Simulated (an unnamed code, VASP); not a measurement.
**TiO2: VASP beside the unnamed code**

Contents of INCAR:

```
SYSTEM = TiO2
PREC     = Accurate       ! precision mode
ENCUT    = 520            ! plane-wave cutoff, eV
EDIFF    = 1E-7           ! SCF threshold, eV
ISMEAR   = 0              ! smearing method
SIGMA    = 0.05           ! smearing width, eV
LREAL    = .False.        ! projectors in reciprocal space
LASPH    = .True.         ! aspherical terms in the spheres
NELM     = 150            ! most SCF steps
ALGO     = Normal         ! electronic algorithm
ISIF     = 2              ! what is computed and relaxed
LWAVE    = .False.        ! write WAVECAR
LCHARG   = .False.        ! write CHGCAR
LMAXMIX  = 4              ! l up to which the mixer works
LDAU     = .True.         ! DFT+U
LDAUTYPE = 2            
LDAUL    = 2 -1           ! shell
LDAUU    = 4 0            ! U, eV
LDAUJ    = 0 0          
LDAUPRINT= 1            
GGA      = PE             ! functional
NBANDS   = 33             ! bands
```

File KPOINTS:

```
regular mesh
0
Gamma
  6 6 10
  0 0 0
```

The input POSCAR:

```
TiO2
1.0
    4.6403824120      0.0000000000      0.0000000000
    0.0000000000      4.6403824120      0.0000000000
    0.0000000000      0.0000000000      3.0063836717
Ti O
2 4
Direct
    0.0000000000      0.0000000000     -0.0149681494
    0.5000000000      0.5000000000      0.5149681494
    0.3056475955      0.3056475955      0.0017602151
    0.1943524045      0.8056475955      0.4982397849
    0.6943524045      0.6943524045      0.0017602151
    0.8056475955      0.1943524045      0.4982397849
```

Input for the unnamed code:

```yaml
crystal:
  lattice:
    - [4.640382412, 0.0, 0.0]
    - [0.0, 4.640382412, 0.0]
    - [0.0, 0.0, 3.0063836717]
  atoms:
    - { symbol: Ti, position: [0.0, 0.0, -0.0149681494] }
    - { symbol: Ti, position: [0.5, 0.5, 0.5149681494] }
    - { symbol: O, position: [0.3056475955, 0.3056475955, 0.0017602151] }
    - { symbol: O, position: [0.1943524045, 0.8056475955, 0.4982397849] }
    - { symbol: O, position: [0.6943524045, 0.6943524045, 0.0017602151] }
    - { symbol: O, position: [0.8056475955, 0.1943524045, 0.4982397849] }
basis:
  ecutwfc: 420
kpoints:
  mp_grid: { grid: [6, 6, 10] }
hamiltonian:
  xc: pbe
  hubbard: { sites: [{ species: Ti, l: d, u_eff: 4.0 }] }
scf:
  occupations: { method: gaussian, width: 0.05 }
output:
  forces: true
  stress: true
  eigenvalues: true
```

Change from the starting cell: mode 4 (129.8 1/cm) frozen in, largest displacement +0.045 Å.

Alike in both runs: task single point; functional PBE; k mesh 6 × 6 × 10; occupations gaussian, width 0.05 eV; no spin polarisation; Hubbard terms Ti d U = 4.0 eV.

|  | VASP | unnamed code |
| --- | --- | --- |
| version | VASP 6.6.1 | unnamed code |
| potentials or method | VASP PAW PBE potentials, release 64 (Ti_sv, O) | scalar-relativistic, plane waves, PAW |
| plane-wave cutoff (eV) | 520 | 420 |
| valence electrons in the cell | 48 | 48 |

```csv
,VASP,unnamed code,unnamed code less VASP
gap on the k mesh at the Fermi level (eV),2.33,2.29,-0.048
least direct gap on the mesh (eV),2.34,2.32,-0.013
pressure (GPa),4.2,0.2,-4.03
"traceless stress, the component that is largest in VASP (GPa)",0.56,0.06,-0.491
rms of the force components (eV/Å),0.126,0.047,-0.0792
```

The programs project onto different local orbitals, so the same U acts differently, and such runs can settle in different states. Atom by atom the forces differ by 0.092 eV/Å (rms over components).

Cost of the runs:

- unnamed code: 17 s of wall time on 2 threads of an Intel Xeon at 2.5 GHz (Skylake/Cascade Lake), started by `dft run input.yaml --threads 2 --pin off --max-ram 5120MiB --backend cpu --events-out ev --progress --plain --runs-dir out`.

Each time is that of a single run on a host shared with other jobs, which can slow it. A time includes anything else that the run computed. The unnamed code was a development build.
